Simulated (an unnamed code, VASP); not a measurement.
**One calculation of SnSe2, two programs**

```
CELL_PARAMETERS angstrom
3.93107 0.00000 0.00000
-1.96554 3.40441 0.00000
0.00000 0.00000 30.06503
ATOMIC_POSITIONS crystal
Sn 0.00000 0.00000 0.29935
Se 0.33333 0.66667 0.35066
Se 0.66667 0.33333 0.24804
```

Change from the starting cell: hydrostatic strain +2.5%.

Alike in both runs: task single point; functional PBE; k mesh 12 × 12 × 1; occupations fermi-dirac, width 0.02 eV; no spin polarisation.

|  | VASP | unnamed code |
| --- | --- | --- |
| version | VASP 6.6.1 | unnamed code |
| potentials or method | VASP PAW PBE potentials, release 64 (Sn_d, Se) | plane waves, PAW |
| plane-wave cutoff (eV) | 520 | 420 |
| valence electrons in the cell | 26 | 46 |

The unnamed code gave:

| Property | Result |
| --- | --- |
| gap on the k mesh at the Fermi level (eV) | 0.93 |
| rms of the force components (eV/Å) | 0.132 |

Problem. Which values does VASP return?

Solution. gap on the k mesh at the Fermi level (eV): 0.92; rms of the force components (eV/Å): 0.138.

Atom by atom the forces differ by 0.006 eV/Å (rms over components). VASP's potentials hold 26 valence electrons a cell and the unnamed code's 46, so a difference there can come from the potentials and not from the codes.

Cost of the runs:

- unnamed code: 3.4 s of wall time on 4 threads of an Intel Xeon 6975P-C (Granite Rapids), started by `dft run input.yaml --threads 4 --pin off --max-ram 5529MiB --backend cpu --events-out ev --progress --plain --runs-dir out`.

Each time is that of a single run on a shared host, so it is rough. A time includes anything else that the run computed. The unnamed code was a development build. These times show the scale of the cost.
